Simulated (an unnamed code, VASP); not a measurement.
# BiTe4 in VASP and in the unnamed code

```xyz
5
Lattice="-2.7575 2.7575 5.2138 2.7575 -2.7575 5.2138 2.7575 2.7575 -5.2138" Properties=species:S:1:pos:R:3 pbc="T T T"
Bi    0.0000    0.0000    0.0000
Te    0.0000    0.0000    2.5548
Te    0.0000    0.0000    7.8729
Te    0.0000    2.7575    0.0000
Te    2.7575    0.0000    0.0000
```

Change from the starting cell: species swapped into the PbF4 type (I4/mmm, No. 139).

Alike in both runs: task relaxation of cell and atoms; functional PBE; k mesh 4 × 4 × 4; occupations gaussian, width 0.1 eV; no spin polarisation.

|  | VASP | unnamed code |
| --- | --- | --- |
| version | VASP 6.6.1 | unnamed code |
| potentials or method | VASP PAW PBE potentials, release 64 (Bi_d, Te) | scalar-relativistic, plane waves, PAW |
| plane-wave cutoff (eV) | 600 | 420 |
| valence electrons in the cell | 39 | 79 |

The unnamed code gave:

```
gap on the k mesh at the Fermi level, each at its own relaxed structure (eV)  : none
relaxed volume (Å³/atom)                                                      : 35.21
relaxed length of the cell vector where the two differ most in proportion (Å) : 6.384
```

Which values does VASP return?

gap on the k mesh at the Fermi level, each at its own relaxed structure (eV): none; relaxed volume (Å³/atom): 35.24; relaxed length of the cell vector where the two differ most in proportion (Å): 6.387.

A gap of «none» marks a metal or a gap that the smearing closes. VASP's potentials hold 39 valence electrons a cell and the unnamed code's 79, so a difference there can come from the potentials and not from the codes.

The k mesh is coarse, so the values compare programs but aren't converged. Spin-orbit coupling is off throughout.

Cost of the runs:

|  | VASP | unnamed code |
| --- | --- | --- |
| wall time | not given | 142 s |
| run on | 1 core | 1 thread |
| processor | Intel Xeon 6975P-C (Granite Rapids) | Intel Xeon at 2.5 GHz (Skylake/Cascade Lake) |
| launch command | `mpirun -np 1 vasp_std > vasp.out` | `dft run input.yaml --threads 1 --pin off --max-ram 2560MiB --backend cpu --events-out ev --progress --plain --runs-dir out` |

Each run was timed once on a shared host, so it is rough. The unnamed code's time covers its whole relaxation, of 10 steps. The unnamed code was a development build.
